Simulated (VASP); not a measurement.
# WSe2 in VASP: single point with LDA

Aim: the single point of WSe2 with LDA.

Everything below comes from runs of VASP 6.6.1. Logs are shortened: lines on timing, memory, paths and dates and some standing lists are left out, and cuts for length are marked.

**1. The cell of the first run**

The cell holds a slab with vacuum, 3 atoms: a = 3.233 Å, b = 3.233 Å, c = 25.940 Å, α = 90.00°, β = 90.00°, γ = 120.00°.

**2. Single point, LDA**

INCAR

```
  PREC = Accurate
  ENCUT = 400
  EDIFF = 1E-6
  ISMEAR = 0
  SIGMA = 0.04
  LREAL = False
  LASPH = True
  NELM = 120
  ALGO = Normal
  ISIF = 2
  LWAVE = False
  LCHARG = False
  LDIPOL = True
  IDIPOL = 3
  DIPOL = 0.5 0.5 0.357
  NBANDS = 20
  GGA_COMPAT = False
  NELMDL = -8
```

KPOINTS

```
regular mesh
0
Gamma
  12 12 1
```

POSCAR

```
WSe2
1.0
    3.2332844049      0.0000000000      0.0000000000
   -1.6166422024      2.8001064323      0.0000000000
    0.0000000000      0.0000000000     25.9400000000
Se W
2 1
Direct
    0.6666666667      0.3333333333      0.2923495902
    0.6666666667      0.3333333333      0.4211370458
    0.3333333333      0.6666666667      0.3567506337
```

Potentials or basis: VASP PAW LDA potentials, release 64 (Se, W_sv).

The run is started by

```
$ cat potpaw_LDA.64/Se/POTCAR potpaw_LDA.64/W_sv/POTCAR > POTCAR
$ mpirun -np 1 vasp_std > vasp.out
```

OUTCAR:

```text
PREC = Accurate
   ENCUT = 400
   EDIFF = 1E-6
   ISMEAR = 0
   LREAL = False
   LASPH = True
   NELM = 120
   ISIF = 2
   NELMDL = -8

 ion  position               nearest neighbor table
   1  0.667  0.333  0.292-   3 2.51   3 2.51   3 2.51
   2  0.667  0.333  0.421-   3 2.50   3 2.50   3 2.50
   3  0.333  0.667  0.357-   2 2.50   2 2.50   2 2.50   1 2.51   1 2.51   1 2.51

  LATTYP: Found a hexagonal cell.
 ALAT       =     3.2332844049
 C/A-ratio  =     8.0228018175

  Lattice vectors:

 A1 = (   3.2332844049,   0.0000000000,   0.0000000000)
 A2 = (  -1.6166422024,   2.8001064323,   0.0000000000)
 A3 = (   0.0000000000,   0.0000000000,  25.9400000000)

Analysis of symmetry for initial positions (statically):
=====================================================================
 Subroutine PRICEL returns:
 Original cell was already a primitive cell.

 Routine SETGRP: Setting up the symmetry group for a
 hexagonal supercell.

 Subroutine GETGRP returns: Found  6 space group operations
 (whereof  6 operations were pure point group operations)
 out of a pool of 24 trial point group operations.

The static configuration has the point symmetry C_3v.

Analysis of symmetry for dynamics (positions and initial velocities):
=====================================================================
 Subroutine PRICEL returns:
 Original cell was already a primitive cell.

 Routine SETGRP: Setting up the symmetry group for a
 hexagonal supercell.

 Subroutine GETGRP returns: Found  6 space group operations
 (whereof  6 operations were pure point group operations)
 out of a pool of 24 trial point group operations.

The dynamic configuration has the point symmetry C_3v.

 Subroutine INISYM returns: Found  6 space group operations
 (whereof  6 operations are pure point group operations),
 and found     1 'primitive' translations

----------------------------------------------------------------------------------------

                                     Primitive cell

  volume of cell :     234.8488

  direct lattice vectors                    reciprocal lattice vectors
     3.233284405  0.000000000  0.000000000     0.309283031  0.178564641  0.000000000
    -1.616642202  2.800106432  0.000000000     0.000000000  0.357129282  0.000000000
     0.000000000  0.000000000 25.940000000     0.000000000  0.000000000  0.038550501

  length of vectors
     3.233284405  3.233284405 25.940000000     0.357129282  0.357129282  0.038550501

  position of ions in fractional coordinates (direct lattice)
     0.666666667  0.333333333  0.292349590
     0.666666667  0.333333333  0.421137046
     0.333333333  0.666666667  0.356750634

  ion indices of the primitive-cell ions
[... 79 lines left out ...]
   TEBEG  =    0.0;   TEEND  =   0.0 temperature during run
   PSTRESS=    0.0 pullay stress
   NELECT =      26.0000    total number of electrons
   NUPDOWN=      -1.0000    fix difference up-down
   EMIN   =  10.00;   EMAX   =-10.00  energy-range for DOS
   EFERMI =   0.00;   METHOD = LEGACY
   ISMEAR =     0;   SIGMA  =   0.04  broadening in eV -4-tet -1-fermi 0-gaus
   EFERMI_NEDOS =   21; number of points for ismear=-14 and -15
   IALGO  =     38    algorithm
   IMIX   =      4    mixing-type and parameters
     AMIX     =   0.40;   BMIX     =  1.00
     AMIX_MAG =   1.60;   BMIX_MAG =  1.00
  volume/ion in A,a.u.               =      78.28       528.28
  Fermi-wavevector in a.u.,A,eV,Ry     =   0.786086  1.485486  8.407455  0.617930
  Thomas-Fermi vector in A             =   1.890553
   LORBIT       =      0    0 simple, 1 ext, 2 COOP (PROOUT), +10 PAW based schemes
   GGA     = CA    functional components
   LHFCALC =     F    Hartree Fock is set to
   AEXX    =    0.0000 exact exchange contribution
   IVDW    =     0    specifies the selected vdW correction
   LEPSILON=     F    determine dielectric tensor
   LRPA    =     F    only Hartree local field effects (RPA)
 non-spin polarized calculation
 Gauss-broadening in eV      SIGMA  =   0.04
  energy-cutoff  :      400.00
  volume of cell :      234.85
 maximum number of plane-waves:      4295
 NGX is ok and might be reduce to    24
   NGX = 11   NGY = 11   NGZ = 85

 dipolmoment           0.000000      0.000000     -0.000000 electrons x Angstroem

 number of electron      26.0000001 magnetization

 dipolmoment           0.000000      0.000000      0.000020 electrons x Angstroem

 Free energy of the ion-electron system (eV)
  ---------------------------------------------------
  ext. energy  EPLUGINS =         0.00000000
  ---------------------------------------------------
  free energy    TOTEN  =       -24.12065106 eV

  energy without entropy =      -24.12065106  energy(sigma->0) =      -24.12065106

 E-fermi :  -2.2185     XC(G=0):  -3.2125

 val. band max:       -2.4421520832   @ k =   0.3333   0.3333   0.0000
 cond. band min:      -0.7705598996   @ k =   0.1667   0.1667   0.0000
 fundamental gap:      1.6715921836
 Fermi energy:        -2.2185195423

 k-point     1 :       0.0000    0.0000    0.0000
  band No.  band energies     occupation
      1     -75.9054      2.00000
      2     -40.4669      2.00000
      3     -40.2723      2.00000
      4     -40.2723      2.00000
      5     -17.4583      2.00000
      6     -16.1300      2.00000
[... 426 lines left out ...]
     19       4.2446      0.00000
     20       6.2504      0.00000

------------------------ aborting loop because EDIFF is reached ----------------------------------------

 vacuum level on the upper side and lower side of the slab       (xc-potential included)        -0.008        -0.008

  FORCE on cell =-STRESS in cart. coord.  units (eV):
  Direction    XX          YY          ZZ          XY          YZ          ZX
  --------------------------------------------------------------------------------------
  -------------------------------------------------------------------------------------
  Total        0.6398586      0.6398586      0.3243549      0.0000000      0.0000000     -0.0000000
  in kB        4.3652201      4.3652201      2.2128025      0.0000000      0.0000000     -0.0000000
  external PRESSURE =       3.6477476 kB  Pullay stress =       0.0000000 kB

 VOLUME and BASIS-vectors are now :
 -----------------------------------------------------------------------------
  energy-cutoff  :      400.00
  volume of cell :      234.85
      direct lattice vectors                 reciprocal lattice vectors
     3.233284405  0.000000000  0.000000000     0.309283031  0.178564641  0.000000000
    -1.616642202  2.800106432  0.000000000     0.000000000  0.357129282  0.000000000
     0.000000000  0.000000000 25.940000000     0.000000000  0.000000000  0.038550501

 POSITION                                       TOTAL-FORCE (eV/Angst)
 -----------------------------------------------------------------------------------
      1.61664      0.93337      7.58355        -0.000000      0.000000     -0.101866
      1.61664      0.93337     10.92429        -0.000000     -0.000000      0.107947
     -0.00000      1.86674      9.25411         0.000000     -0.000000     -0.006081
 -----------------------------------------------------------------------------------
    total drift:                               -0.000000      0.000000      0.000016

  FREE ENERGIE OF THE ION-ELECTRON SYSTEM (eV)
  ---------------------------------------------------
  free  energy   TOTEN  =       -24.1206510581 eV

  energy  without entropy=      -24.1206510581  energy(sigma->0) =      -24.12065106

 vacuum level on the upper side and lower side of the slab         2.911         2.910
```

OSZICAR:

```text
N       E                     dE             d eps       ncg     rms          rms(c)
DAV:   1     0.160535389313E+03    0.16054E+03   -0.11805E+04   928   0.817E+02
DAV:   2    -0.112091460258E+02   -0.17174E+03   -0.16746E+03  1068   0.210E+02
DAV:   3    -0.248840173486E+02   -0.13675E+02   -0.13600E+02  1032   0.598E+01
[... 17 lines left out ...]
DAV:  21    -0.241206335221E+02   -0.24568E-04   -0.99553E-07   756   0.284E-03    0.119E-03
DAV:  22    -0.241206418154E+02   -0.82933E-05   -0.17863E-07   752   0.141E-03    0.871E-04
DAV:  23    -0.241206488226E+02   -0.70072E-05   -0.24955E-07   656   0.107E-03    0.688E-04
DAV:  24    -0.241206501189E+02   -0.12962E-05   -0.23847E-08   660   0.417E-04    0.280E-04
DAV:  25    -0.241206510581E+02   -0.93921E-06   -0.29954E-08   592   0.384E-04
   1 F= -.24120651E+02 E0= -.24120651E+02  d E =-.834305E-17
```

stdout:

```text
POSCAR found type information on POSCAR SeW
 POSCAR found :  2 types and       3 ions
 scaLAPACK will be used
 LDA part: xc-table for (Slater(with rela. corr.)+CA(PZ))
 , standard interpolation
 POSCAR, INCAR and KPOINTS ok, starting setup
 FFT: planning ... GRIDC
 FFT: planning ... GRID_SOFT
 FFT: planning ... GRID
 WAVECAR not read
 entering main loop
```

Run time: 3.1 min. Hardware: 1 thread of Intel Xeon 8481C, shared host; peak memory 0.27 GiB.

What came out:

- Free energy: -24.1207 eV
- Largest force: 0.108 eV/Å
- Band gap on the k mesh: 1.67 eV (least direct gap 1.81 eV)

Forces on the atoms (eV/Å):
```
Se   0.000  0.000 -0.102
Se   0.000  0.000  0.108
W    0.000  0.000 -0.006
```

Caveat: spin-orbit coupling is left out, which moves the levels of the heavy elements.
